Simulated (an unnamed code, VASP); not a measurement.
# WSe2: VASP beside the unnamed code

```
CELL_PARAMETERS angstrom
3.27905 0.00000 0.00000
-1.63952 2.83974 0.00000
0.00000 0.00000 12.78221
ATOMIC_POSITIONS crystal
W 0.66667 0.33333 0.75000
W 0.33333 0.66667 0.25000
Se 0.33333 0.66667 0.88177
Se 0.66667 0.33333 0.38177
Se 0.33333 0.66667 0.61823
Se 0.66667 0.33333 0.11823
```

Alike in both runs: functional PBE; dispersion D3(BJ); k mesh 12 × 12 × 2; occupations gaussian, width 0.02 eV; no spin polarisation.

The unnamed code relaxed the structure, and its values are those at the end. VASP's run is a single point on that final structure, the one shown.

|  | VASP | unnamed code |
| --- | --- | --- |
| version | VASP 6.6.1 | unnamed code |
| potentials or method | VASP PAW PBE potentials, release 64 (W_sv, Se) | scalar-relativistic, plane waves, PAW |
| plane-wave cutoff (eV) | 500 | 420 |
| valence electrons in the cell | 52 | 92 |

|  | VASP | unnamed code | unnamed code less VASP |
| --- | --- | --- | --- |
| gap on the k mesh at the Fermi level (eV) | 0.89 | 0.89 | +0.005 |
| least direct gap on the mesh (eV) | 1.56 | 1.57 | +0.003 |
| pressure (GPa) | 0.3 | 0.0 | -0.32 |
| rms of the force components (eV/Å) | 0.022 | 0.001 | -0.0218 |

VASP's potentials hold 52 valence electrons a cell and the unnamed code's 92, so a difference there can come from the potentials and not from the codes. The unnamed code's warnings: structure snapped to symmetry.

Neither program's run includes spin-orbit coupling.

Run times:

|  | VASP | unnamed code |
| --- | --- | --- |
| wall time | not given | 81 s |
| run on | 1 core | 1 thread |
| processor | virtual AMD Turin | Intel Xeon Platinum 8488C (Sapphire Rapids) |
| launch command | `mpirun -np 1 vasp_std > vasp.out` | `dft run input.yaml --threads 1 --pin off --max-ram 2560MiB --backend cpu --events-out ev --progress --plain --runs-dir out` |

Each run was timed once on a host shared with other jobs, which can slow it. The unnamed code's time covers its whole relaxation, of 7 steps. The unnamed code was a development build.
